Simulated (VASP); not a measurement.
# FeO (rock salt type) (Fm-3m) in VASP: a series of runs, part 2 of 2

VASP 6.6.1. The steps go on from the part before.

## (4) Single point, r2SCAN

This run uses another cell than the first one, of 8.65 Å³/atom.

POSCAR reads:

```
FeO
1.0
    0.0000000000      2.0530423030      2.0530423030
    2.0530423030      0.0000000000      2.0530423030
    2.0530423030      2.0530423030      0.0000000000
Fe O
1 1
Direct
    0.0000000000      0.0000000000      0.0000000000
    0.5000000000      0.5000000000      0.5000000000
```

INCAR.step1 reads:

```
SYSTEM = FeO
  PREC = Accurate
  ENCUT = 520
  ISMEAR = -1
  SIGMA = 0.1
  LREAL = .FALSE.
  LASPH = .TRUE.
  NELM = 60
  NBANDS = 14
  GGA = PE
  ALGO = Normal
  EDIFF = 1E-4
  LWAVE = .TRUE.
  LCHARG = .FALSE.
```

INCAR.step2 reads:

```
SYSTEM = FeO
  PREC = Accurate
  ENCUT = 520
  EDIFF = 1E-6
  ISMEAR = -1
  SIGMA = 0.1
  LREAL = .FALSE.
  LASPH = .TRUE.
  NELM = 60
  ALGO = Normal
  ISIF = 2
  LWAVE = .FALSE.
  LCHARG = .TRUE.
  METAGGA = R2SCAN
  LMIXTAU = .TRUE.
  LELF = .TRUE.
  LVHAR = .TRUE.
  NBANDS = 14
  ISTART = 1
```

KPOINTS reads:

```
Automatic mesh
0
G
  14 14 14
  0 0 0
```

Potentials or basis: VASP PAW PBE potentials, release 64 (Fe, O).

Started as:

```sh
> cat potpaw_PBE.64/Fe/POTCAR potpaw_PBE.64/O/POTCAR > POTCAR
> cp INCAR.step1 INCAR
> mpirun -np 1 vasp_std > vasp.out
> cp INCAR.step2 INCAR
> mpirun -np 1 vasp_std > vasp.out
```

OUTCAR:

```text
SYSTEM = FeO
   PREC = Accurate
   ENCUT = 520
   EDIFF = 1E-6
   ISMEAR = -1
   LREAL = .FALSE.
   LASPH = .TRUE.
   NELM = 60
   ISIF = 2
   METAGGA = R2SCAN
   ISTART = 1

 ion  position               nearest neighbor table
   1  0.000  0.000  0.000-   2 2.05   2 2.05   2 2.05   2 2.05   2 2.05   2 2.05
   2  0.500  0.500  0.500-   1 2.05   1 2.05   1 2.05   1 2.05   1 2.05   1 2.05

  LATTYP: Found a face centered cubic cell.
 ALAT       =     4.1060846060

  Lattice vectors:

 A1 = (   0.0000000000,   2.0530423030,   2.0530423030)
 A2 = (   2.0530423030,   0.0000000000,   2.0530423030)
 A3 = (   2.0530423030,   2.0530423030,   0.0000000000)

Analysis of symmetry for initial positions (statically):
=====================================================================
 Subroutine PRICEL returns:
 Original cell was already a primitive cell.

 Routine SETGRP: Setting up the symmetry group for a
 face centered cubic supercell.

 Subroutine GETGRP returns: Found 48 space group operations
 (whereof 48 operations were pure point group operations)
 out of a pool of 48 trial point group operations.

The static configuration has the point symmetry O_h .

Analysis of symmetry for dynamics (positions and initial velocities):
=====================================================================
 Subroutine PRICEL returns:
 Original cell was already a primitive cell.

 Routine SETGRP: Setting up the symmetry group for a
 face centered cubic supercell.

 Subroutine GETGRP returns: Found 48 space group operations
 (whereof 48 operations were pure point group operations)
 out of a pool of 48 trial point group operations.

The dynamic configuration has the point symmetry O_h .

 Subroutine INISYM returns: Found 48 space group operations
 (whereof 48 operations are pure point group operations),
 and found     1 'primitive' translations

----------------------------------------------------------------------------------------

[... 116 lines left out ...]
   LORBIT       =      0    0 simple, 1 ext, 2 COOP (PROOUT), +10 PAW based schemes
   METAGGA = R2SCAN    functional components
   LHFCALC =     F    Hartree Fock is set to
   AEXX    =    0.0000 exact exchange contribution
   IVDW    =     0    specifies the selected vdW correction
   LEPSILON=     F    determine dielectric tensor
   LRPA    =     F    only Hartree local field effects (RPA)
 non-spin polarized calculation
  energy-cutoff  :      520.00
  volume of cell :       17.31
 maximum number of plane-waves:       487
 NGX is ok and might be reduce to    24
   NGX = 11   NGY = 11   NGZ = 11

 number of electron      14.0000000 magnetization

 Free energy of the ion-electron system (eV)
  ---------------------------------------------------
  ext. energy  EPLUGINS =         0.00000000
  ---------------------------------------------------
  free energy    TOTEN  =       -21.39475125 eV

  energy without entropy =      -21.36336013  energy(sigma->0) =      -21.37905569

 E-fermi :   7.1112     XC(G=0): -13.7144

 val. band max:        7.0948724486   @ k =   0.2143   0.2143   0.0000
 cond. band min:       7.1204305714   @ k =   0.1429   0.0714   0.0000
 fundamental gap:      0.0255581228
 Fermi energy:         7.1111925021

 k-point     1 :       0.0000    0.0000    0.0000
  band No.  band energies     occupation
      1     -15.6979      2.00000
      2       2.7980      2.00000
      3       2.7980      2.00000
      4       2.7980      2.00000
      5       5.1721      2.00000
      6       5.1724      2.00000
      7       5.1725      2.00000
      8       6.8534      1.85890
      9       6.8540      1.85801
     10       9.5505      0.00000
     11      24.8170      0.00000
     12      27.3310      0.00000
     13      27.3312      0.00000
     14      27.3312      0.00000
[... 377 lines left out ...]
      1     -14.9602      2.00000
      2      -0.3953      2.00000
      3       1.3506      2.00000
      4       1.6053      2.00000
      5       5.0651      2.00000
      6       6.2732      1.99954
      7       6.3356      1.99914
      8       7.7540      0.00322
      9       8.6713      0.00000
     10      13.0852      0.00000
     11      20.7887      0.00000
     12      23.5599      0.00000
     13      25.0165      0.00000
     14      27.4928      0.00000

 [... further k-points ...]
[... 5 lines left out ...]
  --------------------------------------------------------------------------------------
  -------------------------------------------------------------------------------------
  Total       -0.3117176     -0.3117176     -0.3117176      0.0000000      0.0000000     -0.0000000
  in kB      -28.8568066    -28.8568066    -28.8568066      0.0000000      0.0000000     -0.0000000
  external PRESSURE =     -28.8568066 kB  Pullay stress =       0.0000000 kB

 VOLUME and BASIS-vectors are now :
 -----------------------------------------------------------------------------
  energy-cutoff  :      520.00
  volume of cell :       17.31
      direct lattice vectors                 reciprocal lattice vectors
     0.000000000  2.053042303  2.053042303    -0.243541012  0.243541012  0.243541012
     2.053042303  0.000000000  2.053042303     0.243541012 -0.243541012  0.243541012
     2.053042303  2.053042303  0.000000000     0.243541012  0.243541012 -0.243541012

 POSITION                                       TOTAL-FORCE (eV/Angst)
 -----------------------------------------------------------------------------------
      0.00000      0.00000      0.00000         0.000000      0.000000      0.000000
      2.05304      2.05304      2.05304        -0.000000     -0.000000     -0.000000
 -----------------------------------------------------------------------------------
    total drift:                                0.000000     -0.000000     -0.000000

  FREE ENERGIE OF THE ION-ELECTRON SYSTEM (eV)
  ---------------------------------------------------
  free  energy   TOTEN  =       -21.3947512517 eV

  energy  without entropy=      -21.3633601319  energy(sigma->0) =      -21.37905569
```

OUTCAR.step1:

```text
SYSTEM = FeO
   PREC = Accurate
   ENCUT = 520
   ISMEAR = -1
   LREAL = .FALSE.
   LASPH = .TRUE.
[... 629 lines left out ...]
      0.00000      0.00000      0.00000         0.000000      0.000000      0.000000
      2.05304      2.05304      2.05304        -0.000000     -0.000000     -0.000000
 -----------------------------------------------------------------------------------
    total drift:                                0.000000     -0.000000     -0.000000

  FREE ENERGIE OF THE ION-ELECTRON SYSTEM (eV)
  ---------------------------------------------------
  free  energy   TOTEN  =       -13.8676106658 eV

  energy  without entropy=      -13.7126450704  energy(sigma->0) =      -13.79012787
```

OSZICAR.step1:

```text
N       E                     dE             d eps       ncg     rms          rms(c)
DAV:   1     0.695903661330E+02    0.69590E+02   -0.74343E+03  3112   0.124E+03
DAV:   2    -0.120835791280E+02   -0.81674E+02   -0.71730E+02  3200   0.245E+02
DAV:   3    -0.160401588439E+02   -0.39566E+01   -0.38286E+01  3254   0.594E+01
DAV:   4    -0.160724911746E+02   -0.32332E-01   -0.32319E-01  3254   0.527E+00
DAV:   5    -0.160727972978E+02   -0.30612E-03   -0.30612E-03  3338   0.548E-01    0.148E+01
DAV:   6    -0.151083587876E+02    0.96444E+00   -0.16237E+01  3086   0.647E+01    0.137E+01
DAV:   7    -0.138863926460E+02    0.12220E+01   -0.71232E+00  3052   0.474E+01    0.586E+00
DAV:   8    -0.138741885627E+02    0.12204E-01   -0.41927E-01  3382   0.103E+01    0.138E+00
DAV:   9    -0.138683017967E+02    0.58868E-02   -0.31559E-02  3802   0.298E+00    0.320E-01
DAV:  10    -0.138678428327E+02    0.45896E-03   -0.83929E-03  3506   0.166E+00    0.179E-01
DAV:  11    -0.138676040047E+02    0.23883E-03   -0.11676E-03  3934   0.573E-01    0.165E-02
DAV:  12    -0.138676106658E+02   -0.66611E-05   -0.38608E-05  1570   0.858E-02
   1 F= -.13867611E+02 E0= -.13790128E+02  d E =-.154966E+00
```

Wall time 37 s (1 thread of Intel Xeon 6975P-C (Granite Rapids), shared host); peak memory 0.16 GiB.

What came out:

| Property | Result |
| --- | --- |
| Free energy | -21.3948 eV |
| Pressure | -2.9 GPa |
| Band gap on the k mesh | 0.05 eV (least direct gap 0.58 eV) |

Caveat: the smearing spreads over this small gap; the PAW data sets were made with another functional, which shifts forces and pressure a little; the run has no spin polarisation.

## (5) Single point, r2SCAN

This run uses another cell than the first one, of 8.91 Å³/atom.

POSCAR reads:

```
FeO
1.0
    0.0000000000      2.0731714524      2.0731714524
    2.0731714524      0.0000000000      2.0731714524
    2.0731714524      2.0731714524      0.0000000000
Fe O
1 1
Direct
    0.0000000000      0.0000000000      0.0000000000
    0.5000000000      0.5000000000      0.5000000000
```

INCAR.step1 reads:

```
SYSTEM = FeO
ALGO     = Normal         ! electronic algorithm
EDIFF    = 1E-4           ! SCF threshold, eV
ENCUT    = 520            ! plane-wave cutoff, eV
GGA      = PE             ! functional
ISMEAR   = -1             ! smearing method
LASPH    = .TRUE.         ! aspherical terms in the spheres
LCHARG   = .FALSE.        ! write CHGCAR
LREAL    = .FALSE.        ! projectors in reciprocal space
LWAVE    = .TRUE.         ! write WAVECAR
NBANDS   = 14             ! bands
NELM     = 60             ! most SCF steps
PREC     = Accurate       ! precision mode
SIGMA    = 0.1            ! smearing width, eV
```

INCAR.step2 reads:

```
SYSTEM = FeO
ALGO     = Normal         ! electronic algorithm
EDIFF    = 1E-6           ! SCF threshold, eV
ENCUT    = 520            ! plane-wave cutoff, eV
ISIF     = 2              ! what is computed and relaxed
ISMEAR   = -1             ! smearing method
ISTART   = 1            
LASPH    = .TRUE.         ! aspherical terms in the spheres
LCHARG   = .TRUE.         ! write CHGCAR
LELF     = .TRUE.         ! ELF
LMIXTAU  = .TRUE.       
LREAL    = .FALSE.        ! projectors in reciprocal space
LVHAR    = .TRUE.       
LWAVE    = .FALSE.        ! write WAVECAR
METAGGA  = R2SCAN         ! meta-GGA
NBANDS   = 14             ! bands
NELM     = 60             ! most SCF steps
PREC     = Accurate       ! precision mode
SIGMA    = 0.1            ! smearing width, eV
```

KPOINTS reads:

```
k-points
0
G
  14 14 14
  0 0 0
```

Started as:

```sh
> cat potpaw_PBE.64/Fe/POTCAR potpaw_PBE.64/O/POTCAR > POTCAR
> cp INCAR.step1 INCAR
> mpirun -np 1 vasp_std > vasp.out
> cp INCAR.step2 INCAR
> mpirun -np 1 vasp_std > vasp.out
```

It took 38 s on 1 thread of Intel Xeon 6975P-C (Granite Rapids), shared host; peak memory 0.16 GiB.

Results (log left out):

```
Free energy            : -21.3754 eV
Pressure               : -9.5 GPa
Band gap on the k mesh : 0.12 eV (least direct gap 0.62 eV)
```

Levels at points of the mesh, in eV from the valence-band top:
| k point | band 4 | band 5 | band 6 | band 7 | band 8 | band 9 | band 10 | band 11 |
| --- | --- | --- | --- | --- | --- | --- | --- | --- |
| (0.00, 0.00, 0.00) | -3.85 | -1.54 | -1.54 | -1.54 | 0.12 | 0.12 | 2.57 | 17.92 |
| (0.50, 0.00, 0.00) | -6.06 | -0.33 | -0.33 | -0.01 | 3.13 | 3.13 | 6.27 | 11.71 |
| (0.50, 0.50, 0.00) | -5.08 | -2.88 | -0.01 | -0.01 | 0.73 | 1.37 | 8.53 | 11.43 |

Caveat: the cell stands under tension; the smearing spreads over this small gap; the PAW data sets were made with another functional, which shifts forces and pressure a little; the run has no spin polarisation. A k mesh can miss the band edges.

## (6) Single point, PBE

This run uses another cell than the first one, of 8.05 Å³/atom.

INCAR reads:

```
PREC = Accurate
ENCUT = 520
EDIFF = 1E-6
ISMEAR = -1
SIGMA = 0.06122561905347299
LREAL = F
LASPH = T
NELM = 80
ALGO = Normal
ISIF = 2
LWAVE = F
LCHARG = F
GGA = PE
NBANDS = 14
```

KPOINTS reads:

```
Automatic mesh
0
Gamma
  46 46 46
```

POSCAR reads:

```
FeO
1.0
    0.0000000000      2.0044722953      2.0044722953
    2.0044722953      0.0000000000      2.0044722953
    2.0044722953      2.0044722953      0.0000000000
Fe O
1 1
Direct
    0.0000000000      0.0000000000      0.0000000000
    0.5000000000      0.5000000000      0.5000000000
```

Potentials or basis: VASP PAW PBE potentials, release 64 (Fe, O).

Started as:

```sh
> cat potpaw_PBE.64/Fe/POTCAR potpaw_PBE.64/O/POTCAR > POTCAR
> mpirun -np 1 vasp_std > vasp.out
```

OUTCAR:

```text
PREC = Accurate
   ENCUT = 520
   EDIFF = 1E-6
   ISMEAR = -1
   LREAL = F
   LASPH = T
   NELM = 80
   ISIF = 2
   GGA = PE

 ion  position               nearest neighbor table
   1  0.000  0.000  0.000-   2 2.00   2 2.00   2 2.00   2 2.00   2 2.00   2 2.00
   2  0.500  0.500  0.500-   1 2.00   1 2.00   1 2.00   1 2.00   1 2.00   1 2.00

  LATTYP: Found a face centered cubic cell.
 ALAT       =     4.0089445906

  Lattice vectors:

 A1 = (   0.0000000000,   2.0044722953,   2.0044722953)
 A2 = (   2.0044722953,   0.0000000000,   2.0044722953)
 A3 = (   2.0044722953,   2.0044722953,   0.0000000000)

Analysis of symmetry for initial positions (statically):
=====================================================================
 Subroutine PRICEL returns:
 Original cell was already a primitive cell.

 Routine SETGRP: Setting up the symmetry group for a
 face centered cubic supercell.

 Subroutine GETGRP returns: Found 48 space group operations
 (whereof 48 operations were pure point group operations)
 out of a pool of 48 trial point group operations.

The static configuration has the point symmetry O_h .

Analysis of symmetry for dynamics (positions and initial velocities):
=====================================================================
 Subroutine PRICEL returns:
 Original cell was already a primitive cell.

 Routine SETGRP: Setting up the symmetry group for a
 face centered cubic supercell.

 Subroutine GETGRP returns: Found 48 space group operations
 (whereof 48 operations were pure point group operations)
 out of a pool of 48 trial point group operations.

The dynamic configuration has the point symmetry O_h .

 Subroutine INISYM returns: Found 48 space group operations
 (whereof 48 operations are pure point group operations),
 and found     1 'primitive' translations

----------------------------------------------------------------------------------------

                                     Primitive cell

[... 114 lines left out ...]
   LORBIT       =      0    0 simple, 1 ext, 2 COOP (PROOUT), +10 PAW based schemes
   GGA     = PE    functional components
   LHFCALC =     F    Hartree Fock is set to
   AEXX    =    0.0000 exact exchange contribution
   IVDW    =     0    specifies the selected vdW correction
   LEPSILON=     F    determine dielectric tensor
   LRPA    =     F    only Hartree local field effects (RPA)
 non-spin polarized calculation
  energy-cutoff  :      520.00
  volume of cell :       16.11
 maximum number of plane-waves:       448
 NGX is ok and might be reduce to    24
   NGX = 11   NGY = 11   NGZ = 11

 number of electron      14.0000000 magnetization

 Free energy of the ion-electron system (eV)
  ---------------------------------------------------
  ext. energy  EPLUGINS =         0.00000000
  ---------------------------------------------------
  free energy    TOTEN  =       -13.75272025 eV

  energy without entropy =      -13.69170959  energy(sigma->0) =      -13.72221492

 E-fermi :   8.2426     XC(G=0): -13.4868

 val. band max:        8.2426318348   @ k =  -0.4783   0.3696   0.1087
 cond. band min:       8.2426763687   @ k =  -0.3261   0.4130   0.1087
 fundamental gap:      0.0000445340
 Fermi energy:         8.2426375076

 k-point     1 :       0.0000    0.0000    0.0000
  band No.  band energies     occupation
      1     -14.2735      2.00000
      2       3.6656      2.00000
      3       3.6656      2.00000
      4       3.6656      2.00000
      5       6.3534      2.00000
      6       6.3535      2.00000
      7       6.3535      2.00000
      8       7.0520      2.00000
      9       7.0522      2.00000
     10      10.5366      0.00000
     11      25.1324      0.00000
     12      28.3682      0.00000
     13      28.3682      0.00000
     14      28.3682      0.00000
[... 377 lines left out ...]
      1     -12.5705      2.00000
      2      -1.8414      2.00000
      3       1.0613      2.00000
      4       1.0614      2.00000
      5       7.8064      1.99839
      6       7.8066      1.99839
      7       8.1630      1.57187
      8      10.6024      0.00000
      9      10.6025      0.00000
     10      13.7296      0.00000
     11      19.7598      0.00000
     12      23.4782      0.00000
     13      23.4783      0.00000
     14      32.2553      0.00000

 [... further k-points ...]
[... 5 lines left out ...]
  --------------------------------------------------------------------------------------
  -------------------------------------------------------------------------------------
  Total        1.8981117      1.8981117      1.8981117     -0.0000000     -0.0000000     -0.0000000
  in kB      188.8000778    188.8000778    188.8000778     -0.0000000     -0.0000000     -0.0000000
  external PRESSURE =     188.8000778 kB  Pullay stress =       0.0000000 kB

 VOLUME and BASIS-vectors are now :
 -----------------------------------------------------------------------------
  energy-cutoff  :      520.00
  volume of cell :       16.11
      direct lattice vectors                 reciprocal lattice vectors
     0.000000000  2.004472295  2.004472295    -0.249442210  0.249442210  0.249442210
     2.004472295  0.000000000  2.004472295     0.249442210 -0.249442210  0.249442210
     2.004472295  2.004472295  0.000000000     0.249442210  0.249442210 -0.249442210

 POSITION                                       TOTAL-FORCE (eV/Angst)
 -----------------------------------------------------------------------------------
      0.00000      0.00000      0.00000         0.000000      0.000000      0.000000
      2.00447      2.00447      2.00447        -0.000000     -0.000000      0.000000
 -----------------------------------------------------------------------------------
    total drift:                                0.000000     -0.000000     -0.000000

  FREE ENERGIE OF THE ION-ELECTRON SYSTEM (eV)
  ---------------------------------------------------
  free  energy   TOTEN  =       -13.7527202547 eV

  energy  without entropy=      -13.6917095898  energy(sigma->0) =      -13.72221492
```

Run time: 2.9 min. Hardware: 1 thread of Intel Xeon 6975P-C (Granite Rapids), shared host; peak memory 0.66 GiB.

What came out:

- Free energy: -13.7527 eV
- Pressure: 18.9 GPa
- Band gap on the k mesh: zero (bands 7 and 8 overlap by 1.22 eV)

Caveat: the cell stands under pressure; the run has no spin polarisation; semilocal functionals often make such compounds metallic where correlation or magnetic order opens a gap, which also shifts bond lengths.

## (7) The runs side by side

| level | cell | k mesh | smearing | gap on the mesh (eV) | pressure (GPa) |
| --- | --- | --- | --- | --- | --- |
| r2SCAN | a = 2.845 Å, angles 60.0°, 2 atoms | 14 × 14 × 14 | fermi-dirac 0.1 eV | none | 14.2 |
| r2SCAN | a = 2.874 Å, angles 60.0°, 2 atoms | 14 × 14 × 14 | fermi-dirac 0.1 eV | none | 4.9 |
| r2SCAN | a = 2.903 Å, angles 60.0°, 2 atoms | 14 × 14 × 14 | fermi-dirac 0.1 eV | 0.05 | -2.9 |
| r2SCAN | a = 2.932 Å, angles 60.0°, 2 atoms | 14 × 14 × 14 | fermi-dirac 0.1 eV | 0.12 | -9.5 |
| PBE | a = 2.835 Å, angles 60.0°, 2 atoms | 46 × 46 × 46 | fermi-dirac 0.0612256 eV | none | 18.9 |

Alike in all rows: task single point; potentials or basis VASP PAW PBE potentials, release 64 (Fe, O); no spin polarisation; cutoff (eV) 520.

Caveats: the run has no spin polarisation; the PAW data sets were made with another functional, which shifts forces and pressure a little (at least some runs); the cell stands under pressure (at least some runs); semilocal functionals often make such compounds metallic where correlation or magnetic order opens a gap, which also shifts bond lengths (at least some runs); the smearing spreads over this small gap (at least some runs); the cell stands under tension (at least some runs).

Absolute energies hang on the potentials; compare differences alone.

The gap in the log of VASP goes by the Fermi energy; the results here count the filled bands.